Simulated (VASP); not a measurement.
# HRh12 in VASP: further runs

HRh12 is run at these levels: PBE; tasks: single point.

Program: VASP 6.6.1. These are calculated values, not measurements. Logs are shortened: lines on timing, memory, paths and dates and some standing lists are left out, and cuts for length are marked.

## Step 1: The cell of the first run

The cell holds a slab with vacuum, 13 atoms: a = 5.417 Å, b = 5.417 Å, c = 19.174 Å, α = 90.00°, β = 90.00°, γ = 90.00°.

## Step 2: Single point, PBE

Contents of INCAR:

```
PREC     = Accurate       # precision mode
ENCUT    = 520            # plane-wave cutoff, eV
EDIFF    = 1E-6           # SCF threshold, eV
ISMEAR   = 0              # smearing method
SIGMA    = 0.1            # smearing width, eV
LREAL    = False          # projectors in reciprocal space
LASPH    = True           # aspherical terms in the spheres
NELM     = 100            # most SCF steps
ALGO     = Normal         # electronic algorithm
ISIF     = 2              # what is computed and relaxed
LWAVE    = False          # write WAVECAR
LCHARG   = False          # write CHGCAR
LDIPOL   = True         
IDIPOL   = 3            
DIPOL    = 0.5 0.5 0.318
GGA      = PE             # functional
NBANDS   = 102            # bands
```

Contents of KPOINTS:

```
Automatic mesh
0
Gamma
  5 5 1
```

Contents of POSCAR:

```
HRh12
1.0
    5.4165863251      0.0000000000      0.0000000000
    0.0000000000      5.4165863251      0.0000000000
    0.0000000000      0.0000000000     19.1737394690
Rh H
12 1
Direct
    0.2500000000      0.2500000000      0.2086186686
    0.2500000000      0.7500000000      0.2086186686
    0.7500000000      0.2500000000      0.2086186686
    0.7500000000      0.7500000000      0.2086186686
    0.0000000000      0.0000000000      0.3044995961
    0.0000000000      0.5000000000      0.3044995961
    0.5000000000      0.0000000000      0.3044995961
    0.5000000000      0.5000000000      0.3044995961
    0.2500000000      0.2500000000      0.4002213278
    0.2500000000      0.7500000000      0.4002213278
    0.7500000000      0.2500000000      0.4002213278
    0.7500000000      0.7500000000      0.4002213278
    0.2500000000      0.2500000000      0.4828367223
```

Potentials or basis: VASP PAW PBE potentials, release 64 (Rh_pv, H).

On the command line:

```console
$ cat potpaw_PBE.64/Rh_pv/POTCAR potpaw_PBE.64/H/POTCAR > POTCAR
$ mpirun -np 1 vasp_std > vasp.out
```

OUTCAR:

```text
PREC = Accurate
   ENCUT = 520
   EDIFF = 1E-6
   ISMEAR = 0
   LREAL = False
   LASPH = True
   NELM = 100
   ISIF = 2
   GGA = PE

 ion  position               nearest neighbor table
   1  0.250  0.250  0.209-   5 2.65   6 2.65   7 2.65   8 2.65   2 2.71   3 2.71   2 2.71   3 2.71

   2  0.250  0.750  0.209-   5 2.65   6 2.65   7 2.65   8 2.65   1 2.71   4 2.71   1 2.71   4 2.71

   3  0.750  0.250  0.209-   5 2.65   6 2.65   7 2.65   8 2.65   1 2.71   4 2.71   4 2.71   1 2.71
[... 15 lines left out ...]
  11  0.750  0.250  0.400-   5 2.65   6 2.65   7 2.65   8 2.65   9 2.71  12 2.71  12 2.71   9 2.71

  12  0.750  0.750  0.400-   5 2.65   6 2.65   7 2.65   8 2.65  10 2.71  11 2.71  11 2.71  10 2.71

  13  0.250  0.250  0.483-   9 1.58

  LATTYP: Found a simple tetragonal cell.
 ALAT       =     5.4165863251
 C/A-ratio  =     3.5398197902

  Lattice vectors:

 A1 = (   5.4165863251,   0.0000000000,   0.0000000000)
 A2 = (   0.0000000000,   5.4165863251,   0.0000000000)
 A3 = (   0.0000000000,   0.0000000000,  19.1737394690)

Analysis of symmetry for initial positions (statically):
=====================================================================
 Subroutine PRICEL returns:
 Original cell was already a primitive cell.

 Routine SETGRP: Setting up the symmetry group for a
 simple tetragonal supercell.

 Subroutine GETGRP returns: Found  8 space group operations
 (whereof  2 operations were pure point group operations)
 out of a pool of 16 trial point group operations.

The static configuration has the point symmetry C_1h.
 The point group associated with its full space group is C_4v.

Analysis of symmetry for dynamics (positions and initial velocities):
=====================================================================
 Subroutine PRICEL returns:
 Original cell was already a primitive cell.

 Routine SETGRP: Setting up the symmetry group for a
 simple tetragonal supercell.

 Subroutine GETGRP returns: Found  8 space group operations
 (whereof  2 operations were pure point group operations)
 out of a pool of 16 trial point group operations.

The dynamic configuration has the point symmetry C_1h.
 The point group associated with its full space group is C_4v.

 Subroutine INISYM returns: Found  8 space group operations
 (whereof  2 operations are pure point group operations),
 and found     1 'primitive' translations

----------------------------------------------------------------------------------------

                                     Primitive cell

  volume of cell :     562.5462

  direct lattice vectors                    reciprocal lattice vectors
     5.416586325  0.000000000  0.000000000     0.184618123  0.000000000  0.000000000
     0.000000000  5.416586325  0.000000000     0.000000000  0.184618123  0.000000000
     0.000000000  0.000000000 19.173739469     0.000000000  0.000000000  0.052154667

  length of vectors
     5.416586325  5.416586325 19.173739469     0.184618123  0.184618123  0.052154667

  position of ions in fractional coordinates (direct lattice)
     0.250000000  0.250000000  0.208618669
     0.250000000  0.750000000  0.208618669
     0.750000000  0.250000000  0.208618669
     0.750000000  0.750000000  0.208618669
     0.000000000  0.000000000  0.304499596
     0.000000000  0.500000000  0.304499596
     0.500000000  0.000000000  0.304499596
     0.500000000  0.500000000  0.304499596
     0.250000000  0.250000000  0.400221328
     0.250000000  0.750000000  0.400221328
     0.750000000  0.250000000  0.400221328
     0.750000000  0.750000000  0.400221328
     0.250000000  0.250000000  0.482836722

  ion indices of the primitive-cell ions
   primitive index   ion index
                 1           1
                 2           2
                 3           3
                 4           4
                 5           5
                 6           6
                 7           7
                 8           8
                 9           9
                10          10
                11          11
                12          12
                13          13

----------------------------------------------------------------------------------------

 KPOINTS: Automatic mesh

Automatic generation of k-mesh.
 Grid dimensions read from file:
 generate k-points for:    5    5    1

 Generating k-lattice:

  Cartesian coordinates                     Fractional coordinates (reciprocal lattice)
     0.036923625  0.000000000  0.000000000     0.200000000  0.000000000  0.000000000
     0.000000000  0.036923625  0.000000000     0.000000000  0.200000000  0.000000000
     0.000000000  0.000000000  0.052154667     0.000000000  0.000000000  1.000000000

  Length of vectors
     0.036923625  0.036923625  0.052154667

  Shift w.r.t. Gamma in fractional coordinates (k-lattice)
     0.000000000  0.000000000  0.000000000

 Subroutine IBZKPT returns following result:
 ===========================================

 Found      6 irreducible k-points:

 Following reciprocal coordinates:
            Coordinates               Weight
  0.000000  0.000000  0.000000      1.000000
  0.200000  0.000000  0.000000      4.000000
  0.400000  0.000000  0.000000      4.000000
  0.200000  0.200000  0.000000      4.000000
  0.400000  0.200000  0.000000      8.000000
  0.400000  0.400000  0.000000      4.000000
   k-points           NKPTS =      6   k-points in BZ     NKDIM =      6   number of bands    NBANDS=    102
   number of dos      NEDOS =    301   number of ions     NIONS =     13
   total plane-waves  NPLWV = 230400
   dimension x,y,z NGX =    40 NGY =   40 NGZ =  144
   dimension x,y,z NGXF=    80 NGYF=   80 NGZF=  288
   ions per type =              12   1
   NGX,Y,Z   is equivalent  to a cutoff of  12.28, 12.28, 12.49 a.u.
   NGXF,Y,Z  is equivalent  to a cutoff of  24.55, 24.55, 24.97 a.u.
 SYSTEM =  unknown system
   PREC   = accura    normal or accurate (medium, high low for compatibility)
   ISTART =      0    job   : 0-new  1-cont  2-samecut
   ICHARG =      2    charge: 1-file 2-atom 10-const
   ISPIN  =      1    spin polarized calculation?
   LNONCOLLINEAR =      F non collinear calculations
   LSORBIT =      F    spin-orbit coupling
   LASPH  =      T    aspherical Exc in radial PAW
   ENCUT  =  520.0 eV  38.22 Ry    6.18 a.u.  10.07 10.07 35.65*2*pi/ulx,y,z
   NELM   =    100;   NELMIN=  2; NELMDL= -5     # of ELM steps
   EDIFF  = 0.1E-05   stopping-criterion for ELM
   LREAL  =      F    real-space projection
   EDIFFG = 0.1E-04   stopping-criterion for IOM
   NSW    =      0    number of steps for IOM
   IBRION =     -1    ionic relax: 0-MD 1-quasi-New 2-CG
   NFREE  =      0    steps in history (QN), initial steepest desc. (CG)
   ISIF   =      2    stress and relaxation
   ISYM   =      2    0-nonsym 1-usesym 2-fastsym
   POTIM  = 0.5000    time-step for ionic-motion
   TEBEG  =    0.0;   TEEND  =   0.0 temperature during run
   PSTRESS=    0.0 pullay stress
   NELECT =     181.0000    total number of electrons
   NUPDOWN=      -1.0000    fix difference up-down
   EMIN   =  10.00;   EMAX   =-10.00  energy-range for DOS
   EFERMI =   0.00;   METHOD = LEGACY
   ISMEAR =     0;   SIGMA  =   0.10  broadening in eV -4-tet -1-fermi 0-gaus
   EFERMI_NEDOS =   21; number of points for ismear=-14 and -15
   IALGO  =     38    algorithm
   IMIX   =      4    mixing-type and parameters
     AMIX     =   0.40;   BMIX     =  1.00
     AMIX_MAG =   1.60;   BMIX_MAG =  1.00
  volume/ion in A,a.u.               =      43.27       292.02
  Fermi-wavevector in a.u.,A,eV,Ry     =   1.121799  2.119892 17.122014  1.258433
  Thomas-Fermi vector in A             =   2.258455
   LORBIT       =      0    0 simple, 1 ext, 2 COOP (PROOUT), +10 PAW based schemes
   GGA     = PE    functional components
   LHFCALC =     F    Hartree Fock is set to
   AEXX    =    0.0000 exact exchange contribution
   IVDW    =     0    specifies the selected vdW correction
   LEPSILON=     F    determine dielectric tensor
   LRPA    =     F    only Hartree local field effects (RPA)
 non-spin polarized calculation
 Gauss-broadening in eV      SIGMA  =   0.10
  energy-cutoff  :      520.00
  volume of cell :      562.55
 maximum number of plane-waves:     15180
   NGX = 21   NGY = 21   NGZ = 71

 dipolmoment           0.000000      0.000000     -0.432342 electrons x Angstroem

 number of electron     181.0000090 magnetization

 dipolmoment           0.000000      0.000000      0.042579 electrons x Angstroem

 Free energy of the ion-electron system (eV)
  ---------------------------------------------------
  ext. energy  EPLUGINS =         0.00000000
  ---------------------------------------------------
  free energy    TOTEN  =       -82.21883348 eV

  energy without entropy =      -82.13162516  energy(sigma->0) =      -82.17522932

 E-fermi :  -0.0721     XC(G=0):  -5.1974

 val. band max:       -0.0811753763   @ k =   0.4000   0.2000   0.0000
 cond. band min:      -0.0337675412   @ k =   0.4000   0.0000   0.0000
 fundamental gap:      0.0474078352
 Fermi energy:        -0.0721283394

 k-point     1 :       0.0000    0.0000    0.0000
  band No.  band energies     occupation
      1     -47.0942      2.00000
      2     -47.0759      2.00000
      3     -47.0282      2.00000
      4     -47.0282      2.00000
      5     -46.9059      2.00000
      6     -46.8840      2.00000
[... 619 lines left out ...]
    101       0.7041      0.00000
    102       1.3702      0.00000

------------------------ aborting loop because EDIFF is reached ----------------------------------------

 vacuum level on the upper side and lower side of the slab       (xc-potential included)         0.058        -0.208

  FORCE on cell =-STRESS in cart. coord.  units (eV):
  Direction    XX          YY          ZZ          XY          YZ          ZX
  --------------------------------------------------------------------------------------
  -------------------------------------------------------------------------------------
  Total       -7.1968380     -7.1968380      0.4226792      0.0000000     -0.0000000      0.0000000
  in kB      -20.4971815    -20.4971815      1.2038249      0.0000000     -0.0000000      0.0000000
  external PRESSURE =     -13.2635127 kB  Pullay stress =       0.0000000 kB

 VOLUME and BASIS-vectors are now :
 -----------------------------------------------------------------------------
  energy-cutoff  :      520.00
  volume of cell :      562.55
      direct lattice vectors                 reciprocal lattice vectors
     5.416586325  0.000000000  0.000000000     0.184618123  0.000000000  0.000000000
     0.000000000  5.416586325  0.000000000     0.000000000  0.184618123  0.000000000
     0.000000000  0.000000000 19.173739469     0.000000000  0.000000000  0.052154667

 POSITION                                       TOTAL-FORCE (eV/Angst)
 -----------------------------------------------------------------------------------
      1.35415      1.35415      4.00000        -0.000000      0.000000     -0.001131
      1.35415      4.06244      4.00000        -0.000000      0.000000     -0.001339
      4.06244      1.35415      4.00000        -0.000000      0.000000     -0.001339
      4.06244      4.06244      4.00000        -0.000000      0.000000     -0.130759
      0.00000      0.00000      5.83840         0.015580      0.015580     -0.000218
      0.00000      2.70829      5.83840         0.015580     -0.015580     -0.000218
      2.70829      0.00000      5.83840        -0.015580      0.015580     -0.000218
      2.70829      2.70829      5.83840        -0.015580     -0.015580     -0.000218
      1.35415      1.35415      7.67374        -0.000000      0.000000     -0.022290
      1.35415      4.06244      7.67374        -0.000000      0.000000      0.128353
      4.06244      1.35415      7.67374        -0.000000      0.000000      0.128353
      4.06244      4.06244      7.67374        -0.000000      0.000000     -0.130163
      1.35415      1.35415      9.25779        -0.000000      0.000000      0.031186
 -----------------------------------------------------------------------------------
    total drift:                                0.000000      0.000000     -0.000129

  FREE ENERGIE OF THE ION-ELECTRON SYSTEM (eV)
  ---------------------------------------------------
  free  energy   TOTEN  =       -82.2188334757 eV

  energy  without entropy=      -82.1316251641  energy(sigma->0) =      -82.17522932

 vacuum level on the upper side and lower side of the slab         5.072         4.793
```

It took 14 min on 1 thread of Intel Xeon Platinum 8259CL at 2.50GHz (Skylake/Cascade Lake), shared host; peak memory 0.62 GiB.

What came out:

```
Free energy            : -82.2188 eV
Largest force          : 0.131 eV/Å
Band gap on the k mesh : zero (an odd number of electrons rules out a gap without spin polarisation)
```

Forces on the atoms (eV/Å):
```
Rh   0.000  0.000 -0.001
Rh   0.000  0.000 -0.001
Rh   0.000  0.000 -0.001
Rh   0.000  0.000 -0.131
Rh   0.016  0.016  0.000
Rh   0.016 -0.016  0.000
Rh  -0.016  0.016  0.000
Rh  -0.016 -0.016  0.000
Rh   0.000  0.000 -0.022
Rh   0.000  0.000  0.128
Rh   0.000  0.000  0.128
Rh   0.000  0.000 -0.130
H    0.000  0.000  0.031
```

## Step 3: Single point, PBE

Contents of INCAR:

```
ALGO = Normal ; DIPOL = 0.5 0.5 0.314
EDIFF = 1E-7 ; ENCUT = 520
GGA = PE ; IDIPOL = 3
ISIF = 2 ; ISMEAR = 0
LASPH = T ; LCHARG = F
LDIPOL = T ; LREAL = F
LWAVE = F ; NBANDS = 102
NELM = 80 ; PREC = Accurate
SIGMA = 0.1
```

Contents of KPOINTS:

```
k-points
0
Gamma
  5 5 1
```

POSCAR, as its differences from that of step 2:

```diff
@@ -20,2 +20,2 @@
     0.7500000000      0.7500000000      0.4002213278
-    0.2500000000      0.2500000000      0.4828367223
+    0.5000000000      0.5000000000      0.4314043238
```

Potentials or basis: VASP PAW PBE potentials, release 64 (Rh_pv, H).

On the command line:

```console
$ cat potpaw_PBE.64/Rh_pv/POTCAR potpaw_PBE.64/H/POTCAR > POTCAR
$ mpirun -np 1 vasp_std > vasp.out
```

It took 14 min on 1 thread of Intel Xeon Platinum 8259CL at 2.50GHz (Skylake/Cascade Lake), shared host; peak memory 0.61 GiB.

Results (log left out):

- Free energy: -82.5073 eV
- Largest force: 0.458 eV/Å
- Band gap on the k mesh: zero (an odd number of electrons rules out a gap without spin polarisation)

Forces in eV/Å, atoms in the order of the input:
```
Rh   0.009  0.009  0.024
Rh   0.009 -0.009  0.024
Rh  -0.009  0.009  0.024
Rh  -0.009 -0.009  0.024
Rh   0.000  0.000  0.110
Rh   0.000  0.000 -0.135
Rh   0.000  0.000 -0.135
Rh   0.000  0.000 -0.458
Rh  -0.022 -0.022  0.126
Rh  -0.022  0.022  0.126
Rh   0.022 -0.022  0.126
Rh   0.022  0.022  0.126
H    0.000  0.000  0.018
```

Levels at points of the mesh, in eV from the Fermi level:
```
           k point  band 85  band 86  band 87  band 88  band 89  band 90  band 91  band 92  band 93  band 94
(0.00, 0.00, 0.00)     0.08     0.08     0.11     0.16     0.29     0.31     0.31     0.53     0.55     0.62
```

The gap in the log of VASP goes by the Fermi energy; the results here count the filled bands.